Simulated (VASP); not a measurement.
GaSb, 2 atoms in the cell. Symmetry: F-43m, No. 216, cubic system. The conventional cell has a = 6.118 Å, b = 6.118 Å, c = 6.118 Å, α = 90.00°, β = 90.00°, γ = 90.00°. Within 3.5 Å of Ga (site symmetry -43m) lie 4 Sb at 2.65 Å. Sb (site symmetry -43m) has 4 Ga at 2.65 Å within 3.5 Å. 

* Program: VASP 6.6.1
* Task: relaxation of cell and atoms
* Functional: LDA
* Potentials or basis: VASP PAW LDA potentials, release 64 (Ga_d, Sb)
* Cutoff: 600 eV
* k mesh: 14 × 14 × 14
* Occupations: fermi-dirac, width 0.1 eV
* Spin: no spin polarisation
* Dipole correction: no
* Further INCAR settings: ALGO = Normal; EDIFF = 1e-07; IBRION = 2; EDIFFG = -0.002; NSW = 100; ISIF = 3

Potentials or basis: VASP PAW LDA potentials, release 64 (Ga_d, Sb).

The run is started by

```sh
$ cat potpaw_LDA.64/Ga_d/POTCAR potpaw_LDA.64/Sb/POTCAR > POTCAR
$ mpirun -np 1 vasp_std > vasp.out
```

Hardware: 1 thread of Intel(R) Xeon(R) Platinum 8559C (Emerald Rapids), with other jobs on the host.

Task: How long does it take, and how much memory?

Result: It took 95 s on 1 thread of Intel(R) Xeon(R) Platinum 8559C (Emerald Rapids), with other jobs on the host, peak memory 0.25 GiB. Counts: scf iterations 27, k points 104, ion steps 3.
